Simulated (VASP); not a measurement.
# I (P6/mmm) in VASP: single point with PBE

Aim: the single point of I with PBE.

Everything below comes from runs of VASP 6.6.1. Logs are shortened: lines on timing, memory, paths and dates and some standing lists are left out, and cuts for length are marked.

## Step 1: The cell of the first run

Symmetry: P6/mmm, No. 191, hexagonal system. The conventional cell has a = 7.915 Å, b = 7.915 Å, c = 2.923 Å, α = 90.00°, β = 90.00°, γ = 120.00°. Within 3.9 Å of I (site symmetry 6/mmm) lie 2 I at 2.92 Å. I (site symmetry -6m2) has 2 I at 2.92 Å within 3.9 Å.

## Step 2: Single point, PBE

INCAR reads:

```
PREC     = Accurate       # precision mode
ENCUT    = 520            # plane-wave cutoff, eV
EDIFF    = 1E-7           # SCF threshold, eV
ISMEAR   = 0              # smearing method
SIGMA    = 0.1            # smearing width, eV
LREAL    = F              # projectors in reciprocal space
LASPH    = T              # aspherical terms in the spheres
NELM     = 60             # most SCF steps
ALGO     = Normal         # electronic algorithm
ISIF     = 2              # what is computed and relaxed
LWAVE    = F              # write WAVECAR
LCHARG   = T              # write CHGCAR
GGA      = PE             # functional
LELF     = T              # ELF
LVHAR    = T            
NBANDS   = 18             # bands
```

KPOINTS reads:

```
regular mesh
0
Gamma
  9 9 16
```

POSCAR reads:

```
I
1.0
    7.9154484721      0.0000000000      0.0000000000
   -3.9577242361      6.8549794592      0.0000000000
    0.0000000000      0.0000000000      2.9232204685
I
3
Direct
    0.0000000000      0.0000000000      0.0000000000
    0.3333333333      0.6666666667      0.5000000000
    0.6666666667      0.3333333333      0.5000000000
```

Potentials or basis: VASP PAW PBE potentials, release 64 (I).

Started as:

```sh
cat potpaw_PBE.64/I/POTCAR > POTCAR
mpirun -np 1 vasp_std > vasp.out
```

OUTCAR:

```text
PREC = Accurate
   ENCUT = 520
   EDIFF = 1E-7
   ISMEAR = 0
   LREAL = F
   LASPH = T
   NELM = 60
   ISIF = 2
   GGA = PE

 ion  position               nearest neighbor table
   1  0.000  0.000  0.000-
   2  0.333  0.667  0.500-
   3  0.667  0.333  0.500-

  LATTYP: Found a hexagonal cell.
 ALAT       =     7.9154484721
 C/A-ratio  =     0.3693057290

  Lattice vectors:

 A1 = (   7.9154484721,   0.0000000000,   0.0000000000)
 A2 = (  -3.9577242361,   6.8549794592,   0.0000000000)
 A3 = (   0.0000000000,   0.0000000000,   2.9232204685)

Analysis of symmetry for initial positions (statically):
=====================================================================
 Subroutine PRICEL returns:
 Original cell was already a primitive cell.

 Routine SETGRP: Setting up the symmetry group for a
 hexagonal supercell.

 Subroutine GETGRP returns: Found 24 space group operations
 (whereof 24 operations were pure point group operations)
 out of a pool of 24 trial point group operations.

The static configuration has the point symmetry D_6h.

Analysis of symmetry for dynamics (positions and initial velocities):
=====================================================================
 Subroutine PRICEL returns:
 Original cell was already a primitive cell.

 Routine SETGRP: Setting up the symmetry group for a
 hexagonal supercell.

 Subroutine GETGRP returns: Found 24 space group operations
 (whereof 24 operations were pure point group operations)
 out of a pool of 24 trial point group operations.

The dynamic configuration has the point symmetry D_6h.

 Subroutine INISYM returns: Found 24 space group operations
 (whereof 24 operations are pure point group operations),
 and found     1 'primitive' translations

----------------------------------------------------------------------------------------

                                     Primitive cell

  volume of cell :     158.6146

  direct lattice vectors                    reciprocal lattice vectors
     7.915448472  0.000000000  0.000000000     0.126335230  0.072939679  0.000000000
    -3.957724236  6.854979459  0.000000000     0.000000000  0.145879358  0.000000000
     0.000000000  0.000000000  2.923220468     0.000000000  0.000000000  0.342088464

  length of vectors
     7.915448472  7.915448472  2.923220468     0.145879358  0.145879358  0.342088464

  position of ions in fractional coordinates (direct lattice)
     0.000000000  0.000000000  0.000000000
     0.333333333  0.666666667  0.500000000
     0.666666667  0.333333333  0.500000000

  ion indices of the primitive-cell ions
   primitive index   ion index
                 1           1
                 2           2
                 3           3

----------------------------------------------------------------------------------------

 KPOINTS: regular mesh

Automatic generation of k-mesh.
 Grid dimensions read from file:
 generate k-points for:    9    9   16

 Generating k-lattice:

  Cartesian coordinates                     Fractional coordinates (reciprocal lattice)
     0.014037248  0.008104409  0.000000000     0.111111111 -0.000000000  0.000000000
     0.000000000  0.016208818  0.000000000     0.000000000  0.111111111  0.000000000
     0.000000000  0.000000000  0.021380529     0.000000000  0.000000000  0.062500000

  Length of vectors
     0.016208818  0.016208818  0.021380529

  Shift w.r.t. Gamma in fractional coordinates (k-lattice)
     0.000000000  0.000000000  0.000000000

 Subroutine IBZKPT returns following result:
 ===========================================

 Found    108 irreducible k-points:

 Following reciprocal coordinates:
            Coordinates               Weight
  0.000000  0.000000  0.000000      1.000000
  0.111111  0.000000  0.000000      6.000000
  0.222222 -0.000000  0.000000      6.000000
  0.333333 -0.000000  0.000000      6.000000
  0.444444 -0.000000  0.000000      6.000000
  0.111111  0.111111  0.000000      6.000000
[... 16 lines left out ...]
  0.333333  0.222222  0.062500     24.000000
  0.333333  0.333333  0.062500      4.000000
 [... further k-points ...]
   k-points           NKPTS =    108   k-points in BZ     NKDIM =    108   number of bands    NBANDS=     18
   number of dos      NEDOS =    301   number of ions     NIONS =      3
   total plane-waves  NPLWV =  86400
   dimension x,y,z NGX =    60 NGY =   60 NGZ =   24
   dimension x,y,z NGXF=   120 NGYF=  120 NGZF=   48
   ions per type =               3
   NGX,Y,Z   is equivalent  to a cutoff of  12.60, 12.60, 13.65 a.u.
   NGXF,Y,Z  is equivalent  to a cutoff of  25.20, 25.20, 27.30 a.u.
 SYSTEM =  unknown system
   PREC   = accura    normal or accurate (medium, high low for compatibility)
   ISTART =      0    job   : 0-new  1-cont  2-samecut
   ICHARG =      2    charge: 1-file 2-atom 10-const
   ISPIN  =      1    spin polarized calculation?
   LNONCOLLINEAR =      F non collinear calculations
   LSORBIT =      F    spin-orbit coupling
   LASPH  =      T    aspherical Exc in radial PAW
   ENCUT  =  520.0 eV  38.22 Ry    6.18 a.u.  14.72 14.72  5.44*2*pi/ulx,y,z
   NELM   =     60;   NELMIN=  2; NELMDL= -5     # of ELM steps
   EDIFF  = 0.1E-06   stopping-criterion for ELM
   LREAL  =      F    real-space projection
   EDIFFG = 0.1E-05   stopping-criterion for IOM
   NSW    =      0    number of steps for IOM
   IBRION =     -1    ionic relax: 0-MD 1-quasi-New 2-CG
   NFREE  =      0    steps in history (QN), initial steepest desc. (CG)
   ISIF   =      2    stress and relaxation
   ISYM   =      2    0-nonsym 1-usesym 2-fastsym
   POTIM  = 0.5000    time-step for ionic-motion
   TEBEG  =    0.0;   TEEND  =   0.0 temperature during run
   PSTRESS=    0.0 pullay stress
   NELECT =      21.0000    total number of electrons
   NUPDOWN=      -1.0000    fix difference up-down
   EMIN   =  10.00;   EMAX   =-10.00  energy-range for DOS
   EFERMI =   0.00;   METHOD = LEGACY
   ISMEAR =     0;   SIGMA  =   0.10  broadening in eV -4-tet -1-fermi 0-gaus
   EFERMI_NEDOS =   21; number of points for ismear=-14 and -15
   IALGO  =     38    algorithm
   IMIX   =      4    mixing-type and parameters
     AMIX     =   0.40;   BMIX     =  1.00
     AMIX_MAG =   1.60;   BMIX_MAG =  1.00
  volume/ion in A,a.u.               =      52.87       356.79
  Fermi-wavevector in a.u.,A,eV,Ry     =   0.834386  1.576760  9.472369  0.696199
  Thomas-Fermi vector in A             =   1.947768
   LORBIT       =      0    0 simple, 1 ext, 2 COOP (PROOUT), +10 PAW based schemes
   GGA     = PE    functional components
   LHFCALC =     F    Hartree Fock is set to
   AEXX    =    0.0000 exact exchange contribution
   IVDW    =     0    specifies the selected vdW correction
   LEPSILON=     F    determine dielectric tensor
   LRPA    =     F    only Hartree local field effects (RPA)
 non-spin polarized calculation
 Gauss-broadening in eV      SIGMA  =   0.10
  energy-cutoff  :      520.00
  volume of cell :      158.61
 maximum number of plane-waves:      4307
 NGX is ok and might be reduce to    60

 number of electron      21.0000003 magnetization

 Free energy of the ion-electron system (eV)
  ---------------------------------------------------
  ext. energy  EPLUGINS =         0.00000000
  ---------------------------------------------------
  free energy    TOTEN  =        -4.23284214 eV

  energy without entropy =       -4.20978013  energy(sigma->0) =       -4.22131113

 E-fermi :   0.7352     XC(G=0):  -7.0137

 val. band max:        0.7310697855   @ k =   0.4444   0.1111   0.4375
 cond. band min:       0.7381804703   @ k =   0.3333   0.1111   0.4375
 fundamental gap:      0.0071106848
 Fermi energy:         0.7352286761

 k-point     1 :       0.0000    0.0000    0.0000
  band No.  band energies     occupation
      1     -12.4290      2.00000
      2     -12.3063      2.00000
      3     -12.1742      2.00000
      4      -1.8736      2.00000
      5      -1.8736      2.00000
      6      -1.7805      2.00000
[... 10 lines left out ...]
     17       8.2346      0.00000
     18       8.6091      0.00000

 k-point     2 :       0.1111    0.0000    0.0000
  band No.  band energies     occupation
      1     -12.4246      2.00000
      2     -12.3091      2.00000
      3     -12.1761      2.00000
      4      -1.9657      2.00000
      5      -1.9439      2.00000
      6      -1.6711      2.00000
[... 10 lines left out ...]
     17       8.4543      0.00000
     18       8.6851      0.00000

 k-point     3 :       0.2222   -0.0000    0.0000
  band No.  band energies     occupation
      1     -12.4125      2.00000
      2     -12.3170      2.00000
      3     -12.1812      2.00000
      4      -2.0676      2.00000
      5      -1.9749      2.00000
      6      -1.5189      2.00000
[... 10 lines left out ...]
     17       8.1327      0.00000
     18       8.9399      0.00000

 k-point     4 :       0.3333   -0.0000    0.0000
  band No.  band energies     occupation
      1     -12.3953      2.00000
      2     -12.3290      2.00000
      3     -12.1874      2.00000
      4      -2.1402      2.00000
      5      -1.9264      2.00000
      6      -1.3848      2.00000
[... 375 lines left out ...]
      4      -1.9867      2.00000
      5      -1.9590      2.00000
      6      -1.4487      2.00000
[... 10 lines left out ...]
     17       8.8612      0.00000
     18       8.8626      0.00000

 k-point    23 :       0.3333    0.2222    0.0625
  band No.  band energies     occupation
      1     -12.3101      2.00000
      2     -12.2861      2.00000
      3     -12.1337      2.00000
      4      -1.9988      2.00000
      5      -1.8499      2.00000
      6      -1.6594      2.00000
[... 10 lines left out ...]
     17       8.4505      0.00000
     18       9.2210      0.00000

 k-point    24 :       0.3333    0.3333    0.0625
  band No.  band energies     occupation
      1     -12.2974      2.00000
      2     -12.2974      2.00000
      3     -12.1354      2.00000
      4      -1.8973      2.00000
      5      -1.8296      2.00000
      6      -1.8296      2.00000
[... 10 lines left out ...]
     17       8.6449      0.00000
     18       8.6449      0.00000

 [... further k-points ...]

------------------------ aborting loop because EDIFF is reached ----------------------------------------

  FORCE on cell =-STRESS in cart. coord.  units (eV):
  Direction    XX          YY          ZZ          XY          YZ          ZX
  --------------------------------------------------------------------------------------
  -------------------------------------------------------------------------------------
  Total        0.0446010      0.0446010     -0.1522298     -0.0000000     -0.0000000      0.0000000
  in kB        0.4505174      0.4505174     -1.5376839     -0.0000000     -0.0000000      0.0000000
  external PRESSURE =      -0.2122164 kB  Pullay stress =       0.0000000 kB

 VOLUME and BASIS-vectors are now :
 -----------------------------------------------------------------------------
  energy-cutoff  :      520.00
  volume of cell :      158.61
      direct lattice vectors                 reciprocal lattice vectors
     7.915448472  0.000000000  0.000000000     0.126335230  0.072939679  0.000000000
    -3.957724236  6.854979459  0.000000000     0.000000000  0.145879358  0.000000000
     0.000000000  0.000000000  2.923220468     0.000000000  0.000000000  0.342088464

 POSITION                                       TOTAL-FORCE (eV/Angst)
 -----------------------------------------------------------------------------------
      0.00000      0.00000      0.00000        -0.000000     -0.000000      0.000000
     -0.00000      4.56999      1.46161        -0.000000     -0.000000      0.000000
      3.95772      2.28499      1.46161         0.000000      0.000000      0.000000
 -----------------------------------------------------------------------------------
    total drift:                                0.000000     -0.000000     -0.000000

  FREE ENERGIE OF THE ION-ELECTRON SYSTEM (eV)
  ---------------------------------------------------
  free  energy   TOTEN  =        -4.2328421373 eV

  energy  without entropy=       -4.2097801296  energy(sigma->0) =       -4.22131113
```

It took 4.3 min on 1 thread of AMD EPYC 9R45 (Zen 5), shared host; peak memory 0.4 GiB.

Results:

```
Free energy            : -4.2328 eV
Pressure               : 0.0 GPa
Band gap on the k mesh : zero (an odd number of electrons rules out a gap without spin polarisation)
```

Caveat: spin-orbit coupling is left out, which moves the levels of the heavy elements; an odd number of electrons without spin polarisation forces a metal; a magnetic or distorted state may lie lower.
